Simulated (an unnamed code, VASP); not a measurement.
## Bi3O in VASP and in the unnamed code

The input INCAR:

```
SYSTEM = Bi3O
ALGO = Normal
EDIFF = 1E-7
EDIFFG = -0.04
ENCUT = 1340
GGA = PE
GGA_COMPAT = .FALSE.
IBRION = 2
ISIF = 3
ISMEAR = 0
LASPH = .TRUE.
LCHARG = .FALSE.
LREAL = .FALSE.
LWAVE = .FALSE.
NELM = 120
NELMIN = 4
NSW = 90
PREC = Accurate
SIGMA = 0.1
```

File KPOINTS:

```
k-points
0
G
  6 6 2
  0 0 0
```

POSCAR

```
Bi3O
1.0
    3.1497946000      0.0000000000      0.0000000000
    0.0000000000      3.1497946000      0.0000000000
    0.0000000000      0.0000000000     10.3678407100
Bi O
3 1
Direct
    0.5000000000      0.5000000000      0.7342755200
    0.0000000000      0.0000000000      0.5000000000
    0.5000000000      0.5000000000      0.2657244800
    0.0000000000      0.0000000000      0.0000000000
```

Input for the unnamed code:

```yaml
crystal:
  lattice:
    - [3.1497946, 0.0, 0.0]
    - [0.0, 3.1497946, 0.0]
    - [0.0, 0.0, 10.36784071]
  atoms:
    - { symbol: Bi, position: [0.5, 0.5, 0.73427552] }
    - { symbol: Bi, position: [0.0, 0.0, 0.5] }
    - { symbol: Bi, position: [0.5, 0.5, 0.26572448] }
    - { symbol: O, position: [0.0, 0.0, 0.0] }
basis:
  ecutwfc: 420
kpoints:
  mp_grid: { grid: [6, 6, 2] }
hamiltonian:
  xc: pbe
scf:
  occupations: { method: gaussian, width: 0.1 }
  lower_state_search: "off"
output:
  forces: true
  stress: true
  eigenvalues: true
relax:
  adjacent_minimum: "off"
  f_tol: 0.04
  max_steps: 70
  cell: { stress_tol: 0.4 }
```

Change from the starting cell: species swapped into the TlIn3 type (P4/mmm, No. 123).

Alike in both runs: task relaxation of cell and atoms; functional PBE; k mesh 6 × 6 × 2; occupations gaussian, width 0.1 eV; no spin polarisation.

```csv
,VASP,unnamed code
version,VASP 6.6.1,unnamed code
potentials or method,"VASP PAW PBE potentials, release 64 (Bi_d, O_h)","scalar-relativistic, plane waves, PAW"
plane-wave cutoff (eV),1340,420
valence electrons in the cell,51,51
```

The unnamed code gave:

* gap on the k mesh at the Fermi level, each at its own relaxed structure (eV): none
* relaxed volume (Å³/atom): 24.55
* relaxed length of the cell vector where the two differ most in proportion (Å): 9.211

Problem. Estimate VASP's values.

Solution. gap on the k mesh at the Fermi level, each at its own relaxed structure (eV): none; relaxed volume (Å³/atom): 24.01; relaxed length of the cell vector where the two differ most in proportion (Å): 8.157.

A gap of «none» marks a metal or a gap that the smearing closes. One of these differences is far larger than is usual between the two programs; its cause wasn't traced.

Spin-orbit coupling is off throughout. Noted on VASP's run: too few bands were computed for a metal, which touches its energy and stress.

Time and hardware:

- unnamed code: 53 s of wall time on 1 thread of an Intel Xeon Platinum 8259CL (Skylake/Cascade Lake), started by `dft run input.yaml --threads 1 --pin off --max-ram 2560MiB --backend cpu --events-out ev --progress --plain --runs-dir out`.

Each run was timed once on a shared host, so it is rough. The unnamed code's time covers its whole relaxation, of 13 steps. The unnamed code was a development build.
